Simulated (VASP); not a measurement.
# As (R-3m) in VASP: single point with PBEsol

Aim: the single point of As with PBEsol.

Everything below comes from runs of VASP 6.6.1. Logs are shortened: lines on timing, memory, paths and dates and some standing lists are left out, and cuts for length are marked.

## Step 1: The cell of the first run

The structure is trigonal, space group R-3m (No. 166). Conventional cell: a = 3.240 Å, b = 3.240 Å, c = 6.276 Å, α = 90.00°, β = 90.00°, γ = 120.00°. As (site symmetry -3m) has 12 As at 2.81 to 3.24 Å within 3.7 Å.

## Step 2: Single point, PBEsol

The input, INCAR:

```
SYSTEM = As
PREC = Accurate
ENCUT = 500
EDIFF = 1E-6
ISMEAR = 0
SIGMA = 0.1
LREAL = .FALSE.
LASPH = .TRUE.
NELM = 120
ALGO = Normal
ISIF = 2
LWAVE = .FALSE.
LCHARG = .FALSE.
GGA = PS
NBANDS = 8
GGA_COMPAT = .FALSE.
```

The input, KPOINTS:

```
Automatic mesh
0
G
  9 9 9
  0 0 0
```

The input, POSCAR:

```
As
1.0
    1.6199077430      0.9352541715      2.0918340725
   -1.6199077430      0.9352541715      2.0918340725
    0.0000000000     -1.8705083430      2.0918340725
As
1
Direct
    0.0000000000      0.0000000000      0.0000000000
```

Potentials or basis: VASP PAW PBE potentials, release 64 (As).

Command:

```sh
$ cat potpaw_PBE.64/As/POTCAR > POTCAR
$ mpirun -np 1 vasp_std > vasp.out
```

OUTCAR:

```text
SYSTEM = As
   PREC = Accurate
   ENCUT = 500
   EDIFF = 1E-6
   ISMEAR = 0
   LREAL = .FALSE.
   LASPH = .TRUE.
   NELM = 120
   ISIF = 2
   GGA = PS

 ion  position               nearest neighbor table
   1  0.000  0.000  0.000-

  LATTYP: Found a trigonal (rhomboedric) cell.
 ALAT       =     2.8061666465
 COS(alpha) =     0.3335253404

  Lattice vectors:

 A1 = (   1.6199077430,   0.9352541715,   2.0918340725)
 A2 = (  -1.6199077430,   0.9352541715,   2.0918340725)
 A3 = (   0.0000000000,  -1.8705083430,   2.0918340725)

Analysis of symmetry for initial positions (statically):
=====================================================================
 Subroutine PRICEL returns:
 Original cell was already a primitive cell.

 Routine SETGRP: Setting up the symmetry group for a
 trigonal (rhombohedral) supercell.

 Subroutine GETGRP returns: Found 12 space group operations
 (whereof 12 operations were pure point group operations)
 out of a pool of 12 trial point group operations.

The static configuration has the point symmetry D_3d.

Analysis of symmetry for dynamics (positions and initial velocities):
=====================================================================
 Subroutine PRICEL returns:
 Original cell was already a primitive cell.

 Routine SETGRP: Setting up the symmetry group for a
 trigonal (rhombohedral) supercell.

 Subroutine GETGRP returns: Found 12 space group operations
 (whereof 12 operations were pure point group operations)
 out of a pool of 12 trial point group operations.

The dynamic configuration has the point symmetry D_3d.

 Subroutine INISYM returns: Found 12 space group operations
 (whereof 12 operations are pure point group operations),
 and found     1 'primitive' translations

----------------------------------------------------------------------------------------

                                     Primitive cell

  volume of cell :      19.0151

  direct lattice vectors                    reciprocal lattice vectors
     1.619907743  0.935254172  2.091834073     0.308659553  0.178204676  0.159349796
    -1.619907743  0.935254172  2.091834073    -0.308659553  0.178204676  0.159349796
     0.000000000 -1.870508343  2.091834073     0.000000000 -0.356409352  0.159349796

  length of vectors
     2.806166647  2.806166647  2.806166647     0.390410020  0.390410020  0.390410020

  position of ions in fractional coordinates (direct lattice)
     0.000000000  0.000000000  0.000000000

  ion indices of the primitive-cell ions
   primitive index   ion index
                 1           1

----------------------------------------------------------------------------------------

 KPOINTS: Automatic mesh

Automatic generation of k-mesh.
 Grid dimensions read from file:
 generate k-points for:    9    9    9

 Generating k-lattice:

  Cartesian coordinates                     Fractional coordinates (reciprocal lattice)
     0.034295506  0.019800520  0.017705533     0.111111111  0.000000000  0.000000000
    -0.034295506  0.019800520  0.017705533     0.000000000  0.111111111  0.000000000
     0.000000000 -0.039601039  0.017705533     0.000000000  0.000000000  0.111111111

  Length of vectors
     0.043378891  0.043378891  0.043378891

  Shift w.r.t. Gamma in fractional coordinates (k-lattice)
     0.000000000  0.000000000  0.000000000

 Subroutine IBZKPT returns following result:
 ===========================================

 Found     85 irreducible k-points:

 Following reciprocal coordinates:
            Coordinates               Weight
  0.000000  0.000000  0.000000      1.000000
  0.111111 -0.000000 -0.000000      6.000000
  0.222222 -0.000000 -0.000000      6.000000
  0.333333  0.000000 -0.000000      6.000000
  0.444444 -0.000000 -0.000000      6.000000
  0.111111  0.111111 -0.000000      6.000000
[... 16 lines left out ...]
 -0.333333  0.333333  0.000000      6.000000
  0.444444  0.444444  0.000000      6.000000
 [... further k-points ...]
   k-points           NKPTS =     85   k-points in BZ     NKDIM =     85   number of bands    NBANDS=      8
   number of dos      NEDOS =    301   number of ions     NIONS =      1
   total plane-waves  NPLWV =   8000
   dimension x,y,z NGX =    20 NGY =   20 NGZ =   20
   dimension x,y,z NGXF=    40 NGYF=   40 NGZF=   40
   ions per type =               1
   NGX,Y,Z   is equivalent  to a cutoff of  11.85, 11.85, 11.85 a.u.
   NGXF,Y,Z  is equivalent  to a cutoff of  23.70, 23.70, 23.70 a.u.
 SYSTEM =  As
   PREC   = accura    normal or accurate (medium, high low for compatibility)
   ISTART =      0    job   : 0-new  1-cont  2-samecut
   ICHARG =      2    charge: 1-file 2-atom 10-const
   ISPIN  =      1    spin polarized calculation?
   LNONCOLLINEAR =      F non collinear calculations
   LSORBIT =      F    spin-orbit coupling
   LASPH  =      T    aspherical Exc in radial PAW
   ENCUT  =  500.0 eV  36.75 Ry    6.06 a.u.   5.12  5.12  5.12*2*pi/ulx,y,z
   NELM   =    120;   NELMIN=  2; NELMDL= -5     # of ELM steps
   EDIFF  = 0.1E-05   stopping-criterion for ELM
   LREAL  =      F    real-space projection
   EDIFFG = 0.1E-04   stopping-criterion for IOM
   NSW    =      0    number of steps for IOM
   IBRION =     -1    ionic relax: 0-MD 1-quasi-New 2-CG
   NFREE  =      0    steps in history (QN), initial steepest desc. (CG)
   ISIF   =      2    stress and relaxation
   ISYM   =      2    0-nonsym 1-usesym 2-fastsym
   POTIM  = 0.5000    time-step for ionic-motion
   TEBEG  =    0.0;   TEEND  =   0.0 temperature during run
   PSTRESS=    0.0 pullay stress
   NELECT =       5.0000    total number of electrons
   NUPDOWN=      -1.0000    fix difference up-down
   EMIN   =  10.00;   EMAX   =-10.00  energy-range for DOS
   EFERMI =   0.00;   METHOD = LEGACY
   ISMEAR =     0;   SIGMA  =   0.10  broadening in eV -4-tet -1-fermi 0-gaus
   EFERMI_NEDOS =   21; number of points for ismear=-14 and -15
   IALGO  =     38    algorithm
   IMIX   =      4    mixing-type and parameters
     AMIX     =   0.40;   BMIX     =  1.00
     AMIX_MAG =   1.60;   BMIX_MAG =  1.00
  volume/ion in A,a.u.               =      19.02       128.32
  Fermi-wavevector in a.u.,A,eV,Ry     =   1.048815  1.981972 14.966571  1.100012
  Thomas-Fermi vector in A             =   2.183752
   LORBIT       =      0    0 simple, 1 ext, 2 COOP (PROOUT), +10 PAW based schemes
   GGA     = PS    functional components
   LHFCALC =     F    Hartree Fock is set to
   AEXX    =    0.0000 exact exchange contribution
   IVDW    =     0    specifies the selected vdW correction
   LEPSILON=     F    determine dielectric tensor
   LRPA    =     F    only Hartree local field effects (RPA)
 non-spin polarized calculation
 Gauss-broadening in eV      SIGMA  =   0.10
  energy-cutoff  :      500.00
  volume of cell :       19.02
 maximum number of plane-waves:       491
   NGX = 11   NGY = 11   NGZ = 11

 number of electron       5.0000000 magnetization

 Free energy of the ion-electron system (eV)
  ---------------------------------------------------
  ext. energy  EPLUGINS =         0.00000000
  ---------------------------------------------------
  free energy    TOTEN  =        -4.71457357 eV

  energy without entropy =       -4.71115083  energy(sigma->0) =       -4.71286220

 E-fermi :   6.3125     XC(G=0): -10.8386

 val. band max:        6.2731168067   @ k =   0.3333   0.3333   0.2222
 cond. band min:       6.3308923011   @ k =  -0.3333   0.2222   0.1111
 fundamental gap:      0.0577754944
 Fermi energy:         6.3125006297

 k-point     1 :       0.0000    0.0000    0.0000
  band No.  band energies     occupation
      1      -8.8625      2.00000
      2      10.9579      0.00000
      3      10.9579      0.00000
      4      13.1058      0.00000
      5      16.6736      0.00000
      6      16.6736      0.00000
      7      18.2016      0.00000
      8      24.0745      0.00000

 k-point     2 :       0.1111   -0.0000   -0.0000
  band No.  band energies     occupation
      1      -8.6033      2.00000
      2       8.9462      0.00000
      3      10.9083      0.00000
      4      12.4679      0.00000
      5      17.0427      0.00000
      6      17.9359      0.00000
      7      19.6658      0.00000
      8      23.3346      0.00000

 k-point     3 :       0.2222   -0.0000   -0.0000
  band No.  band energies     occupation
      1      -7.8393      2.00000
      2       5.3880      2.00000
      3      10.8485      0.00000
      4      12.1293      0.00000
      5      17.6812      0.00000
      6      18.5690      0.00000
      7      20.7585      0.00000
      8      22.1143      0.00000

 k-point     4 :       0.3333    0.0000   -0.0000
  band No.  band energies     occupation
      1      -6.6410      2.00000
      2       2.1183      2.00000
      3      10.8833      0.00000
      4      11.9658      0.00000
      5      17.3962      0.00000
      6      17.9422      0.00000
      7      21.9157      0.00000
      8      22.7292      0.00000

 k-point     5 :       0.4444   -0.0000   -0.0000
  band No.  band energies     occupation
      1      -5.3550      2.00000
      2      -0.2349      2.00000
      3      10.9687      0.00000
      4      11.9168      0.00000
      5      16.7605      0.00000
      6      17.3448      0.00000
      7      22.2779      0.00000
      8      22.5895      0.00000
[... 177 lines left out ...]
 k-point    22 :      -0.4444    0.3333    0.0000
  band No.  band energies     occupation
      1      -3.2417      2.00000
      2       1.1775      2.00000
      3       3.6596      2.00000
      4      10.2820      0.00000
      5      14.4668      0.00000
      6      15.3213      0.00000
      7      23.0283      0.00000
      8      25.9097      0.00000

 k-point    23 :      -0.3333    0.3333    0.0000
  band No.  band energies     occupation
      1      -3.8679      2.00000
      2       2.2690      2.00000
      3       2.5963      2.00000
      4      10.8269      0.00000
      5      15.7046      0.00000
      6      17.9963      0.00000
      7      21.6210      0.00000
      8      23.5059      0.00000

 k-point    24 :       0.4444    0.4444    0.0000
  band No.  band energies     occupation
      1      -3.0645      2.00000
      2       1.4455      2.00000
      3       5.0037      2.00000
      4       9.7761      0.00000
      5      10.2284      0.00000
      6      14.5969      0.00000
      7      27.4790      0.00000
      8      27.5346      0.00000

 [... further k-points ...]
[... 5 lines left out ...]
  --------------------------------------------------------------------------------------
  -------------------------------------------------------------------------------------
  Total        0.3168679      0.3168679     -0.9532916      0.0000000      0.0000000     -0.0000000
  in kB       26.6987206     26.6987206    -80.3226317      0.0000000      0.0000000     -0.0000000
  external PRESSURE =      -8.9750635 kB  Pullay stress =       0.0000000 kB

 VOLUME and BASIS-vectors are now :
 -----------------------------------------------------------------------------
  energy-cutoff  :      500.00
  volume of cell :       19.02
      direct lattice vectors                 reciprocal lattice vectors
     1.619907743  0.935254172  2.091834073     0.308659553  0.178204676  0.159349796
    -1.619907743  0.935254172  2.091834073    -0.308659553  0.178204676  0.159349796
     0.000000000 -1.870508343  2.091834073     0.000000000 -0.356409352  0.159349796

 POSITION                                       TOTAL-FORCE (eV/Angst)
 -----------------------------------------------------------------------------------
      0.00000      0.00000      0.00000         0.000000     -0.000000      0.000000
 -----------------------------------------------------------------------------------
    total drift:                                0.000000     -0.000000      0.000000

  FREE ENERGIE OF THE ION-ELECTRON SYSTEM (eV)
  ---------------------------------------------------
  free  energy   TOTEN  =        -4.7145735687 eV

  energy  without entropy=       -4.7111508293  energy(sigma->0) =       -4.71286220
```

Wall time 5.2 s (1 thread of Intel Xeon 8481C, shared host); peak memory 0.13 GiB.

What came out:

```yaml
Free_energy: -4.7146 eV
Pressure: -0.9 GPa
Band_gap_on_the_k_mesh: zero (an odd number of electrons rules out a gap without spin polarisation)
```

Stress tensor (GPa, compression positive):
```
 2.67  0.00  0.00
 0.00  2.67  0.00
 0.00  0.00 -8.03
```

Caveat: the stress differs along the axes, from -8 to 3 GPa; the PAW data sets were made with another functional, which shifts forces and pressure a little; an odd number of electrons without spin polarisation forces a metal; a magnetic or distorted state may lie lower.

The gap in the log of VASP goes by the Fermi energy; the results here count the filled bands.